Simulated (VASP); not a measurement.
# Pt (Fm-3m) in VASP: relaxation of cell and atoms with r2SCAN

Aim: the relaxation of cell and atoms of Pt with r2SCAN.

All numbers are computed with VASP 6.6.1; they aren't measurements. Logs are shortened: lines on timing, memory, paths and dates and some standing lists are left out, and cuts for length are marked.

**1. The cell of the first run**

The structure is cubic, space group Fm-3m (No. 225). The conventional cell has a = 3.922 Å, b = 3.922 Å, c = 3.922 Å, α = 90.00°, β = 90.00°, γ = 90.00°. Within 3.7 Å of Pt (site symmetry m-3m) lie 12 Pt at 2.77 Å.

**2. Relaxation of cell and atoms, r2SCAN**

POSCAR

```
Pt
1.0
    0.0000000000      1.9609000000      1.9609000000
    1.9609000000      0.0000000000      1.9609000000
    1.9609000000      1.9609000000      0.0000000000
Pt
1
Direct
    0.0000000000      0.0000000000      0.0000000000
```

INCAR.step1

```
SYSTEM = Pt
PREC = Accurate
ENCUT = 600
ISMEAR = 1
SIGMA = 0.1
LREAL = .False.
LASPH = .True.
NELM = 80
GGA = PE
ALGO = Normal
EDIFF = 1E-4
LWAVE = .True.
LCHARG = .False.
```

INCAR.step2

```
SYSTEM = Pt
PREC = Accurate
ENCUT = 600
EDIFF = 1E-6
ISMEAR = 1
SIGMA = 0.1
LREAL = .False.
LASPH = .True.
NELM = 80
ALGO = Normal
ISIF = 3
LWAVE = .False.
LCHARG = .False.
METAGGA = R2SCAN
LMIXTAU = .True.
IBRION = 2
NSW = 80
EDIFFG = -0.01
ISTART = 1
```

KPOINTS

```
regular mesh
0
Gamma
  20 20 20
  0 0 0
```

Potentials or basis: VASP PAW PBE potentials, release 64 (Pt).

Command:

```
$ cat potpaw_PBE.64/Pt/POTCAR > POTCAR
$ cp INCAR.step1 INCAR
$ mpirun -np 1 vasp_std > vasp.out
$ cp INCAR.step2 INCAR
$ mpirun -np 1 vasp_std > vasp.out
```

OUTCAR:

```text
SYSTEM = Pt
   PREC = Accurate
   ENCUT = 600
   EDIFF = 1E-6
   ISMEAR = 1
   LREAL = .False.
   LASPH = .True.
   NELM = 80
   ISIF = 3
   METAGGA = R2SCAN
   IBRION = 2
   NSW = 80
   EDIFFG = -0.01
   ISTART = 1

 ion  position               nearest neighbor table
   1  0.000  0.000  0.000-

  LATTYP: Found a face centered cubic cell.
 ALAT       =     3.9218000000

  Lattice vectors:

 A1 = (   0.0000000000,   1.9609000000,   1.9609000000)
 A2 = (   1.9609000000,   0.0000000000,   1.9609000000)
 A3 = (   1.9609000000,   1.9609000000,   0.0000000000)

Analysis of symmetry for initial positions (statically):
=====================================================================
 Subroutine PRICEL returns:
 Original cell was already a primitive cell.

 Routine SETGRP: Setting up the symmetry group for a
 face centered cubic supercell.

 Subroutine GETGRP returns: Found 48 space group operations
 (whereof 48 operations were pure point group operations)
 out of a pool of 48 trial point group operations.

The static configuration has the point symmetry O_h .

Analysis of symmetry for dynamics (positions and initial velocities):
=====================================================================
 Subroutine PRICEL returns:
 Original cell was already a primitive cell.

 Routine SETGRP: Setting up the symmetry group for a
 face centered cubic supercell.

 Subroutine GETGRP returns: Found 48 space group operations
 (whereof 48 operations were pure point group operations)
 out of a pool of 48 trial point group operations.

The dynamic configuration has the point symmetry O_h .

 Subroutine INISYM returns: Found 48 space group operations
 (whereof 48 operations are pure point group operations),
 and found     1 'primitive' translations

----------------------------------------------------------------------------------------

                                     Primitive cell

  volume of cell :      15.0798

  direct lattice vectors                    reciprocal lattice vectors
     0.000000000  1.960900000  1.960900000    -0.254984956  0.254984956  0.254984956
     1.960900000  0.000000000  1.960900000     0.254984956 -0.254984956  0.254984956
     1.960900000  1.960900000  0.000000000     0.254984956  0.254984956 -0.254984956

  length of vectors
     2.773131374  2.773131374  2.773131374     0.441646899  0.441646899  0.441646899

  position of ions in fractional coordinates (direct lattice)
     0.000000000  0.000000000  0.000000000

  ion indices of the primitive-cell ions
   primitive index   ion index
                 1           1

----------------------------------------------------------------------------------------

 KPOINTS: regular mesh

Automatic generation of k-mesh.
 Grid dimensions read from file:
 generate k-points for:   20   20   20

 Generating k-lattice:

  Cartesian coordinates                     Fractional coordinates (reciprocal lattice)
    -0.012749248  0.012749248  0.012749248     0.050000000  0.000000000  0.000000000
     0.012749248 -0.012749248  0.012749248     0.000000000  0.050000000  0.000000000
     0.012749248  0.012749248 -0.012749248     0.000000000  0.000000000  0.050000000

  Length of vectors
     0.022082345  0.022082345  0.022082345

  Shift w.r.t. Gamma in fractional coordinates (k-lattice)
     0.000000000  0.000000000  0.000000000

 Subroutine IBZKPT returns following result:
 ===========================================

 Found    256 irreducible k-points:

 Following reciprocal coordinates:
            Coordinates               Weight
  0.000000  0.000000  0.000000      1.000000
  0.050000  0.000000  0.000000      8.000000
  0.100000  0.000000  0.000000      8.000000
  0.150000  0.000000  0.000000      8.000000
  0.200000  0.000000  0.000000      8.000000
  0.250000  0.000000  0.000000      8.000000
[... 16 lines left out ...]
 -0.400000  0.050000  0.000000     24.000000
 -0.350000  0.050000  0.000000     24.000000
 [... further k-points ...]
   k-points           NKPTS =    256   k-points in BZ     NKDIM =    256   number of bands    NBANDS=      9
   number of dos      NEDOS =    301   number of ions     NIONS =      1
   total plane-waves  NPLWV =  13824
   dimension x,y,z NGX =    24 NGY =   24 NGZ =   24
   dimension x,y,z NGXF=    48 NGYF=   48 NGZF=   48
   ions per type =               1
   NGX,Y,Z   is equivalent  to a cutoff of  14.39, 14.39, 14.39 a.u.
   NGXF,Y,Z  is equivalent  to a cutoff of  28.78, 28.78, 28.78 a.u.
 SYSTEM =  Pt
   PREC   = accura    normal or accurate (medium, high low for compatibility)
   ISTART =      1    job   : 0-new  1-cont  2-samecut
   ICHARG =      0    charge: 1-file 2-atom 10-const
   ISPIN  =      1    spin polarized calculation?
   LNONCOLLINEAR =      F non collinear calculations
   LSORBIT =      F    spin-orbit coupling
   LASPH  =      T    aspherical Exc in radial PAW
   ENCUT  =  600.0 eV  44.10 Ry    6.64 a.u.   5.54  5.54  5.54*2*pi/ulx,y,z
   NELM   =     80;   NELMIN=  2; NELMDL=  0     # of ELM steps
   EDIFF  = 0.1E-05   stopping-criterion for ELM
   LREAL  =      F    real-space projection
   EDIFFG = -.1E-01   stopping-criterion for IOM
   NSW    =     80    number of steps for IOM
   IBRION =      2    ionic relax: 0-MD 1-quasi-New 2-CG
   NFREE  =      1    steps in history (QN), initial steepest desc. (CG)
   ISIF   =      3    stress and relaxation
   ISYM   =      2    0-nonsym 1-usesym 2-fastsym
   POTIM  = 0.5000    time-step for ionic-motion
   TEBEG  =    0.0;   TEEND  =   0.0 temperature during run
   PSTRESS=    0.0 pullay stress
   NELECT =      10.0000    total number of electrons
   NUPDOWN=      -1.0000    fix difference up-down
   EMIN   =  10.00;   EMAX   =-10.00  energy-range for DOS
   EFERMI =   0.00;   METHOD = LEGACY
   ISMEAR =     1;   SIGMA  =   0.10  broadening in eV -4-tet -1-fermi 0-gaus
   EFERMI_NEDOS =   21; number of points for ismear=-14 and -15
   IALGO  =     38    algorithm
   IMIX   =      4    mixing-type and parameters
     AMIX     =   0.40;   BMIX     =  1.00
     AMIX_MAG =   1.60;   BMIX_MAG =  1.00
  volume/ion in A,a.u.               =      15.08       101.76
  Fermi-wavevector in a.u.,A,eV,Ry     =   1.427609  2.697791 27.729605  2.038068
  Thomas-Fermi vector in A             =   2.547760
   LORBIT       =      0    0 simple, 1 ext, 2 COOP (PROOUT), +10 PAW based schemes
   METAGGA = R2SCAN    functional components
   LHFCALC =     F    Hartree Fock is set to
   AEXX    =    0.0000 exact exchange contribution
   IVDW    =     0    specifies the selected vdW correction
   LEPSILON=     F    determine dielectric tensor
   LRPA    =     F    only Hartree local field effects (RPA)
 conjugate gradient relaxation of ions
 non-spin polarized calculation
 Methfessel and Paxton  Order N= 1 SIGMA  =   0.10
  energy-cutoff  :      600.00
  volume of cell :       15.08
 maximum number of plane-waves:       531
 NGX is ok and might be reduce to    24

--------------------------------------- Ionic step        1  -------------------------------------------

 number of electron      10.0000000 magnetization

 Free energy of the ion-electron system (eV)
  ---------------------------------------------------
  ext. energy  EPLUGINS =         0.00000000
  ---------------------------------------------------
  free energy    TOTEN  =       -51.49795634 eV

  energy without entropy =      -51.49849720  energy(sigma->0) =      -51.49813663

------------------------ aborting loop because EDIFF is reached ----------------------------------------

  FORCE on cell =-STRESS in cart. coord.  units (eV):
  Direction    XX          YY          ZZ          XY          YZ          ZX
  --------------------------------------------------------------------------------------
  -------------------------------------------------------------------------------------
  Total        0.4419369      0.4419369      0.4419369      0.0000000      0.0000000     -0.0000000
  in kB       46.9542085     46.9542085     46.9542085      0.0000000      0.0000000     -0.0000000
  external PRESSURE =      46.9542085 kB  Pullay stress =       0.0000000 kB
[... 20 lines left out ...]
  energy  without entropy=      -51.4984972031  energy(sigma->0) =      -51.49813663

--------------------------------------- Ionic step        2  -------------------------------------------

 number of electron      10.0000000 magnetization

 E-fermi :   9.8359     XC(G=0): -14.1881

 val. band max:        9.8231068564   @ k =  -0.4000   0.3500   0.0500
 cond. band min:       9.8388681593   @ k =   0.4500   0.1000   0.0000
 fundamental gap:      0.0157613029
 Fermi energy:         9.8359479659

 k-point     1 :       0.0000    0.0000    0.0000
  band No.  band energies     occupation
      1       0.0661      2.00000
      2       6.3105      2.00000
      3       6.3105      2.00000
      4       6.3105      2.00000
      5       8.2535      2.00000
      6       8.2535      2.00000
      7      25.4785      0.00000
      8      30.2769      0.00000
      9      30.2769      0.00000
[... 308 lines left out ...]
  energy  without entropy=      -51.4745908688  energy(sigma->0) =      -51.47426433

--------------------------------------- Ionic step        3  -------------------------------------------

 number of electron      10.0000001 magnetization

 Free energy of the ion-electron system (eV)
  ---------------------------------------------------
  ext. energy  EPLUGINS =         0.00000000
  ---------------------------------------------------
  free energy    TOTEN  =       -51.50149309 eV

  energy without entropy =      -51.50202774  energy(sigma->0) =      -51.50167131

 E-fermi :  10.6984     XC(G=0): -14.5171

 val. band max:       10.6850848624   @ k =  -0.4000   0.3500   0.0500
 cond. band min:      10.7071052694   @ k =   0.4500   0.1000   0.0000
 fundamental gap:      0.0220204070
 Fermi energy:        10.6983926887

 k-point     1 :       0.0000    0.0000    0.0000
  band No.  band energies     occupation
      1       0.3962      2.00000
      2       6.8895      2.00000
      3       6.8895      2.00000
      4       6.8895      2.00000
      5       8.9950      2.00000
      6       8.9950      2.00000
      7      26.2271      0.00000
      8      31.3017      0.00000
      9      31.3017      0.00000
[... 304 lines left out ...]
  FREE ENERGIE OF THE ION-ELECTRON SYSTEM (eV)
  ---------------------------------------------------
  free  energy   TOTEN  =       -51.5014930923 eV

  energy  without entropy=      -51.5020277396  energy(sigma->0) =      -51.50167131

 reached required accuracy - stopping structural energy minimisation
```

It took 5 min on 1 thread of AMD EPYC 9R14 (Zen 4), shared host; peak memory 0.16 GiB.

What came out:

- Free energy: -51.5015 eV
- Relaxed volume: 15.33 Å³/atom
- Relaxed cell: a = 2.789 Å, b = 2.789 Å, c = 2.789 Å, α = 60.00°, β = 60.00°, γ = 60.00°
- Space group after relaxing (to 0.1 Å): Fm-3m (No. 225)
- Energy gained by relaxing: 3.5 meV/atom
- Ionic steps: 3
- Pressure after relaxing: -0.1 GPa
- Band gap on the k mesh: zero (bands 5 and 6 overlap by 2.32 eV)

The path:
| step | energy change (eV) | largest force (eV/Å) | pressure (GPa) | volume (Å³) |
| --- | --- | --- | --- | --- |
| 1 | 0.0000 | 0.0000 | 4.70 | 15.08 |
| 2 | 0.0239 | 0.0000 | -11.29 | 16.07 |
| 3 | -0.0035 | 0.0000 | -0.06 | 15.33 |

Final structure:
```yaml
crystal:
  lattice:
    - [0.00000, 1.97178, 1.97178]
    - [1.97178, 0.00000, 1.97178]
    - [1.97178, 1.97178, 0.00000]
  atoms:
    - { symbol: Pt, position: [0.00000, 0.00000, 0.00000] }
```

Levels at points of the mesh, in eV from the Fermi level:
```tsv
k point	band 2	band 3	band 4	band 5	band 6	band 7	band 8	band 9
(0.00, 0.00, 0.00)	-3.81	-3.81	-3.81	-1.70	-1.70	15.53	20.60	20.60
(0.50, 0.00, 0.00)	-3.90	-3.90	-0.23	0.03	0.03	6.03	15.17	19.84
(0.50, 0.50, 0.00)	-6.68	-0.06	0.51	0.51	1.98	9.16	11.97	11.97
```

Caveat: the PAW data sets were made with another functional, which shifts forces and pressure a little; spin-orbit coupling is left out, which moves the levels of the heavy elements.

The gap in the log of VASP goes by the Fermi energy; the results here count the filled bands.